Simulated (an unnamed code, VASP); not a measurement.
## ScAl7N8 in VASP and in the unnamed code

```xyz
16
Lattice="3.1653 -0.0037 5.0138 3.1653 0.0037 -5.0138 -3.1653 5.4897 -0.0040" Properties=species:S:1:pos:R:3 pbc="T T T"
Sc    0.0000    1.8373   -0.1580
Al   -1.5729    4.5769   -0.1396
Al    3.1653    1.8221   -0.1353
Al    1.5729    4.5769   -0.1396
Al    1.5903    0.9065   -2.6384
Al    1.5751    0.9028    2.3754
Al    0.0000    3.6753   -2.6638
Al    0.0000    3.6627    2.3888
N     3.1653    1.8386   -2.9095
N     3.1653    1.8259    2.0671
N     1.5907    4.5745   -2.9738
N     1.5747    4.5708    2.0399
N     1.6302    0.8832   -0.4704
N     0.0000    3.7221   -0.4967
N     4.7005    0.8832   -0.4704
N     3.1653    3.6626   -0.4405
```

Change from the starting cell: polar distortion scaled by 0.55.

Alike in both runs: task single point; functional PBEsol; k mesh 6 × 6 × 6; no spin polarisation.

|  | VASP | unnamed code |
| --- | --- | --- |
| version | VASP 6.6.1 | unnamed code |
| potentials or method | VASP PAW PBE potentials, release 64 (Sc_sv, Al, N) | scalar-relativistic, plane waves, PAW |
| plane-wave cutoff (eV) | 520 | 420 |
| occupations | gaussian, width 0.01 eV | fixed |
| valence electrons in the cell | 72 | 72 |

```tsv
	VASP	unnamed code	unnamed code less VASP
gap on the k mesh at the Fermi level (eV)	3.04	3.02	-0.015
least direct gap on the mesh (eV)	3.04	3.02	-0.015
pressure (GPa)	3.7	3.4	-0.23
traceless stress, the component that is largest in VASP (GPa)	-15.65	-15.39	+0.254
rms of the force components (eV/Å)	0.848	0.831	-0.0164
```

VASP's potentials were made for PBE, not for PBEsol, and the unnamed code warns of the same on its side. Atom by atom the forces differ by 0.023 eV/Å (rms over components).

How long it took:

- unnamed code: 12 s of wall time on 8 threads of an Intel Xeon 6975P-C (Granite Rapids), started by `dft run input.yaml --threads 8 --pin off --max-ram 24576MiB --backend cpu --events-out ev --progress --plain --runs-dir out`.

Each run was timed once on a host shared with other jobs, which can slow it. A run may also have computed things that aren't shown. The unnamed code was a development build.
